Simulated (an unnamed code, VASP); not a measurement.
**Two plane-wave programs on Ta**

```
Ta
1.0
    -1.65128    1.65128    1.65128
     1.65128   -1.65128    1.65128
     1.65128    1.65128   -1.65128
Ta
1
Direct
  0.00000 0.00000 0.00000
```

Alike in both runs: functional PBEsol-based screened hybrid with a share of 0.25 of exact exchange and HFSCREEN = 0.207; k mesh 6 × 6 × 6; occupations fermi-dirac, width 0.05 eV; no spin polarisation.

|  | VASP | unnamed code |
| --- | --- | --- |
| version | VASP 6.6.1 | unnamed code |
| potentials or method | VASP PAW PBE potentials, release 64 (Ta_pv) | unnamed-code PAW |
| plane-wave cutoff (eV) | 520 | 420 |
| valence electrons in the cell | 11 | 13 |
| task | single point | band structure |

VASP gave:

| Property | Result |
| --- | --- |
| gap on the k mesh at the Fermi level (eV) | none |
| pressure (GPa) | -1.2 |

**Question.** Estimate the unnamed code's values.

**Answer.** gap on the k mesh at the Fermi level (eV): none; pressure (GPa): 0.1.

VASP's potentials were made for PBE, not for PBEsol-based screened hybrid. A gap of «none» marks a metal or a gap that the smearing closes. VASP's potentials hold 11 valence electrons a cell and the unnamed code's 13, so a difference there can come from the potentials and not from the codes.

The k mesh is coarse, so the values compare programs but aren't converged. Neither program's run includes spin-orbit coupling.

How long it took:

|  | VASP | unnamed code |
| --- | --- | --- |
| wall time | not given | 57 s |
| run on | 1 core | 2 threads |
| processor | Intel Xeon Platinum 8259CL (Skylake/Cascade Lake) | Intel Xeon at 2.7 GHz |
| launch command | `mpirun -np 1 vasp_std > vasp.out` | `dft run input.yaml --threads 2 --pin off --max-ram 5632MiB --backend cpu --events-out ev --progress --plain --runs-dir out` |

Each time is that of a single run on a host shared with other jobs, which can slow it. A time includes anything else that the run computed. The unnamed code was a development build. These times show the scale of the cost.
